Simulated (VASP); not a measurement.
A run of VASP 6.6.1 is set up as follows.

INCAR

```
PREC = Accurate
ENCUT = 500
EDIFF = 1E-6
ISMEAR = 0
SIGMA = 0.2
LREAL = False
LASPH = True
NELM = 120
ALGO = Normal
ISIF = 2
LWAVE = False
LCHARG = False
GGA = PE
NBANDS = 26
GGA_COMPAT = False
```

Contents of KPOINTS:

```
Automatic mesh
0
Gamma
  4 4 3
```

File POSCAR:

```
Si4Se3
1.0
    6.5606231040      0.0000000038      0.0000000000
   -3.2803115553      5.6816662708      0.0000000000
    0.0000000000      0.0000000000      5.0465450918
Si Se
4 3
Direct
    0.1208368054      0.8791631946      0.0000000000
    0.1208368054      0.2416736108      0.0000000000
    0.7583263892      0.8791631946      0.0000000000
    0.6666666667      0.3333333333      0.5000000000
    0.3333333333      0.6666666667      0.0000000000
    0.6666666667      0.3333333333      0.0000000000
    0.0000000000      0.0000000000      0.5000000000
```

Potentials or basis: VASP PAW PBE potentials, release 64 (Si, Se).

The run is started by

```sh
$ cat potpaw_PBE.64/Si/POTCAR potpaw_PBE.64/Se/POTCAR > POTCAR
$ mpirun -np 1 vasp_std > vasp.out
```

Question: Predict the pressure.

Answer: 0.4 GPa.

Question: Predict the band gap on the k mesh.

Answer: Zero (bands 17 and 18 overlap by 0.34 eV).

Stress tensor (GPa, compression positive):
```
0.55 0.00 0.00
0.00 0.55 0.00
0.00 0.00 0.13
```

Caveat: the k points lie up to 0.42 Å⁻¹ apart.

Cost: the PBE single point behind this (7 atoms in its input) needed 77 s of wall time on one MPI rank of Intel Xeon 8259CL. The host was shared with other jobs, which can slow a run.
